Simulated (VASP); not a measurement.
# Fe (Pm-3m) in VASP: further runs

Fe is run at these levels: PBE; tasks: single point.

Program: VASP 6.6.1. These are calculated values, not measurements. Logs are shortened: lines on timing, memory, paths and dates and some standing lists are left out, and cuts for length are marked.

## (1) The cell of the first run

Symmetry: Pm-3m, No. 221, cubic system. The conventional cell has a = 2.175 Å, b = 2.175 Å, c = 2.175 Å, α = 90.00°, β = 90.00°, γ = 90.00°. Fe (site symmetry m-3m) has 6 Fe at 2.17 Å within 2.9 Å.

This isn't the form of Fe at room conditions, which is bcc.

## (2) Single point, PBE (10.28 Å³/atom)

File INCAR:

```
SYSTEM = Fe
ALGO = Normal
EDIFF = 1E-6
ENCUT = 600
GGA = PE
GGA_COMPAT = .False.
ISIF = 2
ISMEAR = -1
LASPH = .True.
LCHARG = .False.
LREAL = .False.
LWAVE = .False.
NBANDS = 10
NELM = 120
PREC = Accurate
SIGMA = 0.1
```

File KPOINTS:

```
k-points
0
Gamma
  15 15 15
  0 0 0
```

File POSCAR:

```
Fe
1.0
    2.1745196417      0.0000000000      0.0000000000
    0.0000000000      2.1745196417      0.0000000000
    0.0000000000      0.0000000000      2.1745196417
Fe
1
Direct
    0.0000000000      0.0000000000      0.0000000000
```

Potentials or basis: VASP PAW PBE potentials, release 64 (Fe).

Command:

```bash
$ cat potpaw_PBE.64/Fe/POTCAR > POTCAR
$ mpirun -np 1 vasp_std > vasp.out
```

OUTCAR:

```text
SYSTEM = Fe
   EDIFF = 1E-6
   ENCUT = 600
   GGA = PE
   ISIF = 2
   ISMEAR = -1
   LASPH = .True.
   LREAL = .False.
   NELM = 120
   PREC = Accurate

 ion  position               nearest neighbor table
   1  0.000  0.000  0.000-

  LATTYP: Found a simple cubic cell.
 ALAT       =     2.1745196417

  Lattice vectors:

 A1 = (   2.1745196417,   0.0000000000,   0.0000000000)
 A2 = (   0.0000000000,   2.1745196417,   0.0000000000)
 A3 = (   0.0000000000,   0.0000000000,   2.1745196417)

Analysis of symmetry for initial positions (statically):
=====================================================================
 Subroutine PRICEL returns:
 Original cell was already a primitive cell.

 Routine SETGRP: Setting up the symmetry group for a
 simple cubic supercell.

 Subroutine GETGRP returns: Found 48 space group operations
 (whereof 48 operations were pure point group operations)
 out of a pool of 48 trial point group operations.

The static configuration has the point symmetry O_h .

Analysis of symmetry for dynamics (positions and initial velocities):
=====================================================================
 Subroutine PRICEL returns:
 Original cell was already a primitive cell.

 Routine SETGRP: Setting up the symmetry group for a
 simple cubic supercell.

 Subroutine GETGRP returns: Found 48 space group operations
 (whereof 48 operations were pure point group operations)
 out of a pool of 48 trial point group operations.

The dynamic configuration has the point symmetry O_h .

 Subroutine INISYM returns: Found 48 space group operations
 (whereof 48 operations are pure point group operations),
 and found     1 'primitive' translations

----------------------------------------------------------------------------------------

                                     Primitive cell

  volume of cell :      10.2823

  direct lattice vectors                    reciprocal lattice vectors
     2.174519642  0.000000000  0.000000000     0.459871680  0.000000000  0.000000000
     0.000000000  2.174519642  0.000000000     0.000000000  0.459871680  0.000000000
     0.000000000  0.000000000  2.174519642     0.000000000  0.000000000  0.459871680

  length of vectors
     2.174519642  2.174519642  2.174519642     0.459871680  0.459871680  0.459871680

  position of ions in fractional coordinates (direct lattice)
     0.000000000  0.000000000  0.000000000

  ion indices of the primitive-cell ions
   primitive index   ion index
                 1           1

----------------------------------------------------------------------------------------

 KPOINTS: k-points

Automatic generation of k-mesh.
 Grid dimensions read from file:
 generate k-points for:   15   15   15

 Generating k-lattice:

  Cartesian coordinates                     Fractional coordinates (reciprocal lattice)
     0.030658112  0.000000000  0.000000000     0.066666667  0.000000000  0.000000000
     0.000000000  0.030658112  0.000000000     0.000000000  0.066666667  0.000000000
     0.000000000  0.000000000  0.030658112     0.000000000  0.000000000  0.066666667

  Length of vectors
     0.030658112  0.030658112  0.030658112

  Shift w.r.t. Gamma in fractional coordinates (k-lattice)
     0.000000000  0.000000000  0.000000000

 Subroutine IBZKPT returns following result:
 ===========================================

 Found    120 irreducible k-points:

 Following reciprocal coordinates:
            Coordinates               Weight
  0.000000  0.000000  0.000000      1.000000
  0.066667  0.000000  0.000000      6.000000
  0.133333  0.000000  0.000000      6.000000
  0.200000  0.000000  0.000000      6.000000
  0.266667  0.000000  0.000000      6.000000
  0.333333  0.000000  0.000000      6.000000
[... 16 lines left out ...]
  0.266667  0.200000  0.000000     24.000000
  0.333333  0.200000  0.000000     24.000000
 [... further k-points ...]
   k-points           NKPTS =    120   k-points in BZ     NKDIM =    120   number of bands    NBANDS=     10
   number of dos      NEDOS =    301   number of ions     NIONS =      1
   total plane-waves  NPLWV =   5832
   dimension x,y,z NGX =    18 NGY =   18 NGZ =   18
   dimension x,y,z NGXF=    36 NGYF=   36 NGZF=   36
   ions per type =               1
   NGX,Y,Z   is equivalent  to a cutoff of  13.76, 13.76, 13.76 a.u.
   NGXF,Y,Z  is equivalent  to a cutoff of  27.52, 27.52, 27.52 a.u.
 SYSTEM =  Fe
   PREC   = accura    normal or accurate (medium, high low for compatibility)
   ISTART =      0    job   : 0-new  1-cont  2-samecut
   ICHARG =      2    charge: 1-file 2-atom 10-const
   ISPIN  =      1    spin polarized calculation?
   LNONCOLLINEAR =      F non collinear calculations
   LSORBIT =      F    spin-orbit coupling
   LASPH  =      T    aspherical Exc in radial PAW
   ENCUT  =  600.0 eV  44.10 Ry    6.64 a.u.   4.34  4.34  4.34*2*pi/ulx,y,z
   NELM   =    120;   NELMIN=  2; NELMDL= -5     # of ELM steps
   EDIFF  = 0.1E-05   stopping-criterion for ELM
   LREAL  =      F    real-space projection
   EDIFFG = 0.1E-04   stopping-criterion for IOM
   NSW    =      0    number of steps for IOM
   IBRION =     -1    ionic relax: 0-MD 1-quasi-New 2-CG
   NFREE  =      0    steps in history (QN), initial steepest desc. (CG)
   ISIF   =      2    stress and relaxation
   ISYM   =      2    0-nonsym 1-usesym 2-fastsym
   POTIM  = 0.5000    time-step for ionic-motion
   TEBEG  =    0.0;   TEEND  =   0.0 temperature during run
   PSTRESS=    0.0 pullay stress
   NELECT =       8.0000    total number of electrons
   NUPDOWN=      -1.0000    fix difference up-down
   EMIN   =  10.00;   EMAX   =-10.00  energy-range for DOS
   EFERMI =   0.00;   METHOD = LEGACY
   ISMEAR =    -1;   SIGMA  =   0.10  broadening in eV -4-tet -1-fermi 0-gaus
   EFERMI_NEDOS =   21; number of points for ismear=-14 and -15
   IALGO  =     38    algorithm
   IMIX   =      4    mixing-type and parameters
     AMIX     =   0.40;   BMIX     =  1.00
     AMIX_MAG =   1.60;   BMIX_MAG =  1.00
  volume/ion in A,a.u.               =      10.28        69.39
  Fermi-wavevector in a.u.,A,eV,Ry     =   1.505711  2.845380 30.846642  2.267164
  Thomas-Fermi vector in A             =   2.616524
   LORBIT       =      0    0 simple, 1 ext, 2 COOP (PROOUT), +10 PAW based schemes
   GGA     = PE    functional components
   LHFCALC =     F    Hartree Fock is set to
   AEXX    =    0.0000 exact exchange contribution
   IVDW    =     0    specifies the selected vdW correction
   LEPSILON=     F    determine dielectric tensor
   LRPA    =     F    only Hartree local field effects (RPA)
 non-spin polarized calculation
  energy-cutoff  :      600.00
  volume of cell :       10.28
 maximum number of plane-waves:       354
 NGX is ok and might be reduce to    18

 number of electron       7.9999990 magnetization

 Free energy of the ion-electron system (eV)
  ---------------------------------------------------
  ext. energy  EPLUGINS =         0.00000000
  ---------------------------------------------------
  free energy    TOTEN  =        -7.06361979 eV

  energy without entropy =       -7.00042092  energy(sigma->0) =       -7.03202036

 E-fermi :   7.2101     XC(G=0): -13.6092

 val. band max:        7.1899507225   @ k =   0.2667   0.0667   0.0000
 cond. band min:       7.2178648401   @ k =   0.4000   0.3333   0.0000
 fundamental gap:      0.0279141175
 Fermi energy:         7.2101454067

 k-point     1 :       0.0000    0.0000    0.0000
  band No.  band energies     occupation
      1      -1.8402      2.00000
      2       2.7048      2.00000
      3       2.7048      2.00000
      4       8.3717      0.00002
      5       8.3717      0.00002
      6       8.3717      0.00002
      7      29.5986      0.00000
      8      29.5986      0.00000
      9      29.5986      0.00000
     10      34.0398      0.00000

 k-point     2 :       0.0667    0.0000    0.0000
  band No.  band energies     occupation
      1      -1.6812      2.00000
      2       2.7361      2.00000
      3       2.8104      2.00000
      4       8.2779      0.00005
      5       8.2779      0.00005
      6       8.3791      0.00002
      7      27.8436      0.00000
      8      29.8266      0.00000
      9      29.8266      0.00000
     10      33.9874      0.00000

 k-point     3 :       0.1333    0.0000    0.0000
  band No.  band energies     occupation
      1      -1.2194      2.00000
      2       2.8254      2.00000
      3       3.1172      2.00000
      4       8.0193      0.00061
      5       8.0193      0.00061
      6       8.3999      0.00001
      7      24.9096      0.00000
      8      30.4903      0.00000
      9      30.4903      0.00000
     10      33.8319      0.00000

 k-point     4 :       0.2000    0.0000    0.0000
  band No.  band energies     occupation
      1      -0.4998      2.00000
      2       2.9594      2.00000
      3       3.5935      2.00000
      4       7.6536      0.02344
      5       7.6536      0.02344
      6       8.4307      0.00001
      7      21.9770      0.00000
      8      31.5375      0.00000
      9      31.5375      0.00000
     10      33.5806      0.00000
[... 222 lines left out ...]
 k-point    22 :       0.2000    0.2000    0.0000
  band No.  band energies     occupation
      1       0.6755      2.00000
      2       3.4681      2.00000
      3       4.2360      2.00000
      4       7.0263      1.72543
      5       7.6614      0.02170
      6       7.8341      0.00389
      7      22.3658      0.00000
      8      24.2851      0.00000
      9      33.3483      0.00000
     10      35.1307      0.00000

 k-point    23 :       0.2667    0.2000    0.0000
  band No.  band energies     occupation
      1       1.3979      2.00000
      2       3.6244      2.00000
      3       4.7402      2.00000
      4       6.9126      1.90290
      5       7.3478      0.40313
      6       7.8209      0.00444
      7      20.1787      0.00000
      8      24.6271      0.00000
      9      34.6233      0.00000
     10      35.1515      0.00000

 k-point    24 :       0.3333    0.2000    0.0000
  band No.  band energies     occupation
      1       2.1192      2.00000
      2       3.7171      2.00000
      3       5.0061      2.00000
      4       7.0071      1.76788
      5       7.3331      0.45241
      6       7.8646      0.00287
      7      17.7567      0.00000
      8      25.6220      0.00000
      9      34.6489      0.00000
     10      36.1393      0.00000

 [... further k-points ...]

------------------------ aborting loop because EDIFF is reached ----------------------------------------

  FORCE on cell =-STRESS in cart. coord.  units (eV):
  Direction    XX          YY          ZZ          XY          YZ          ZX
  --------------------------------------------------------------------------------------
  -------------------------------------------------------------------------------------
  Total        2.1427591      2.1427591      2.1427591      0.0000000      0.0000000     -0.0000000
  in kB      333.8827103    333.8827103    333.8827103      0.0000000      0.0000000     -0.0000000
  external PRESSURE =     333.8827103 kB  Pullay stress =       0.0000000 kB

 VOLUME and BASIS-vectors are now :
 -----------------------------------------------------------------------------
  energy-cutoff  :      600.00
  volume of cell :       10.28
      direct lattice vectors                 reciprocal lattice vectors
     2.174519642  0.000000000  0.000000000     0.459871680  0.000000000  0.000000000
     0.000000000  2.174519642  0.000000000     0.000000000  0.459871680  0.000000000
     0.000000000  0.000000000  2.174519642     0.000000000  0.000000000  0.459871680

 POSITION                                       TOTAL-FORCE (eV/Angst)
 -----------------------------------------------------------------------------------
      0.00000      0.00000      0.00000         0.000000      0.000000      0.000000
 -----------------------------------------------------------------------------------
    total drift:                                0.000000      0.000000      0.000000

  FREE ENERGIE OF THE ION-ELECTRON SYSTEM (eV)
  ---------------------------------------------------
  free  energy   TOTEN  =        -7.0636197877 eV

  energy  without entropy=       -7.0004209248  energy(sigma->0) =       -7.03202036
```

Run time: 16 s. Hardware: 1 thread of Intel Xeon 8481C, shared host; peak memory 0.13 GiB.

What came out:

```
Free energy            : -7.0636 eV
Pressure               : 33.4 GPa
Band gap on the k mesh : zero (bands 4 and 5 overlap by 3.23 eV)
```

Caveat: the cell stands under pressure; the run has no spin polarisation.

## (3) Single point, PBE, collinear spin, antiferromagnetic start

File INCAR:

```
SYSTEM = Fe
  PREC = Accurate
  ENCUT = 600
  EDIFF = 1E-6
  ISMEAR = -1
  SIGMA = 0.1
  LREAL = .FALSE.
  LASPH = .TRUE.
  NELM = 200
  ALGO = Normal
  ISIF = 2
  LWAVE = .FALSE.
  LCHARG = .TRUE.
  ISPIN = 2
  MAGMOM = 2.14 -2.14
  LORBIT = 11
  LMAXMIX = 4
  GGA = PE
  LELF = .TRUE.
  LVHAR = .TRUE.
  NBANDS = 19
  GGA_COMPAT = .FALSE.
```

File KPOINTS:

```
regular mesh
0
G
  6 6 6
  0 0 0
```

File POSCAR:

```
Fe
1.0
    0.0000000000      2.3726450178      2.3726450178
    2.3726450178      0.0000000000      2.3726450178
    2.3726450178      2.3726450178      0.0000000000
Fe
2
Direct
    0.0000000000      0.0000000000      0.0000000000
    0.5000000000      0.5000000000      0.5000000000
```

Potentials or basis: VASP PAW PBE potentials, release 64 (Fe).

Command:

```bash
$ cat potpaw_PBE.64/Fe/POTCAR > POTCAR
$ mpirun -np 1 vasp_std > vasp.out
```

OUTCAR:

```text
SYSTEM = Fe
   PREC = Accurate
   ENCUT = 600
   EDIFF = 1E-6
   ISMEAR = -1
   LREAL = .FALSE.
   LASPH = .TRUE.
   NELM = 200
   ISIF = 2
   ISPIN = 2
   LORBIT = 11
   GGA = PE

 ion  position               nearest neighbor table
   1  0.000  0.000  0.000-   2 2.37   2 2.37   2 2.37   2 2.37   2 2.37   2 2.37
   2  0.500  0.500  0.500-   1 2.37   1 2.37   1 2.37   1 2.37   1 2.37   1 2.37

  LATTYP: Found a face centered cubic cell.
 ALAT       =     4.7452900356

  Lattice vectors:

 A1 = (   0.0000000000,   2.3726450178,   2.3726450178)
 A2 = (   2.3726450178,   0.0000000000,   2.3726450178)
 A3 = (   2.3726450178,   2.3726450178,   0.0000000000)

Analysis of symmetry for initial positions (statically):
=====================================================================
 Subroutine PRICEL returns following result:

  LATTYP: Found a simple cubic cell.
 ALAT       =     2.3726450178
[... 12 lines left out ...]
 Subroutine GETGRP returns: Found 48 space group operations
[... 559 lines left out ...]
      5       1.3426      1.00000
      6       1.3428      1.00000
[... 329 lines left out ...]
      6       2.8856      1.00000
[... 11 lines left out ...]
     18      25.7155      0.00000
     19      29.4428      0.00000

------------------------ aborting loop because EDIFF is reached ----------------------------------------

  FORCE on cell =-STRESS in cart. coord.  units (eV):
  Direction    XX          YY          ZZ          XY          YZ          ZX
  --------------------------------------------------------------------------------------
  -------------------------------------------------------------------------------------
  Total       -0.2082891     -0.2082891     -0.2082891      0.0000000      0.0000000     -0.0000000
  in kB      -12.4924860    -12.4924860    -12.4924860      0.0000000      0.0000000     -0.0000000
  external PRESSURE =     -12.4924860 kB  Pullay stress =       0.0000000 kB

 VOLUME and BASIS-vectors are now :
 -----------------------------------------------------------------------------
  energy-cutoff  :      600.00
  volume of cell :       26.71
      direct lattice vectors                 reciprocal lattice vectors
     0.000000000  2.372645018  2.372645018    -0.210735275  0.210735275  0.210735275
     2.372645018  0.000000000  2.372645018     0.210735275 -0.210735275  0.210735275
     2.372645018  2.372645018  0.000000000     0.210735275  0.210735275 -0.210735275

 POSITION                                       TOTAL-FORCE (eV/Angst)
 -----------------------------------------------------------------------------------
      0.00000      0.00000      0.00000         0.000000      0.000000     -0.000000
      2.37265      2.37265      2.37265        -0.000000     -0.000000      0.000000
 -----------------------------------------------------------------------------------
    total drift:                                0.000000      0.000000      0.000000

  FREE ENERGIE OF THE ION-ELECTRON SYSTEM (eV)
  ---------------------------------------------------
  free  energy   TOTEN  =       -14.3741137906 eV

  energy  without entropy=      -14.2087021779  energy(sigma->0) =      -14.29140798

 total charge

# of ion       s       p       d       tot
------------------------------------------
    1        0.504   0.442   6.209   7.155
    2        0.504   0.442   6.209   7.155
--------------------------------------------------
tot          1.007   0.885  12.419  14.311

 magnetization (x)

# of ion       s       p       d       tot
------------------------------------------
    1        0.053   0.029   2.080   2.163
    2       -0.053  -0.029  -2.080  -2.163
--------------------------------------------------
tot          0.000   0.000   0.000   0.000
```

stdout:

```text
POSCAR found type information on POSCAR Fe
 POSCAR found :  1 types and       2 ions
 scaLAPACK will be used
 LDA part: xc-table for (Slater+PW92), standard interpolation
 POSCAR, INCAR and KPOINTS ok, starting setup
 FFT: planning ... GRIDC
 FFT: planning ... GRID_SOFT
 FFT: planning ... GRID
 WAVECAR not read
 entering main loop
```

Run time: 25 s. Hardware: 1 thread of Intel Xeon (Emerald Rapids), shared host; peak memory 0.17 GiB.

What came out:

```yaml
Free_energy: -14.3741 eV
Pressure: -1.2 GPa
Band_gap_on_the_k_mesh: zero (filled and empty bands overlap)
Net_moment: 0.00 μB per cell
Site_moments: Fe +2.16, -2.16 μB
Valence_electrons_inside_the_program's_atomic_spheres: Fe 7.16
```

Caveat: the k points lie up to 0.38 Å⁻¹ apart, too coarse for converged energies and pressures of a metal; the antiferromagnetic order is the one typed at the start, and another may lie lower.

The gap in the log of VASP goes by the Fermi energy; the results here count the filled bands.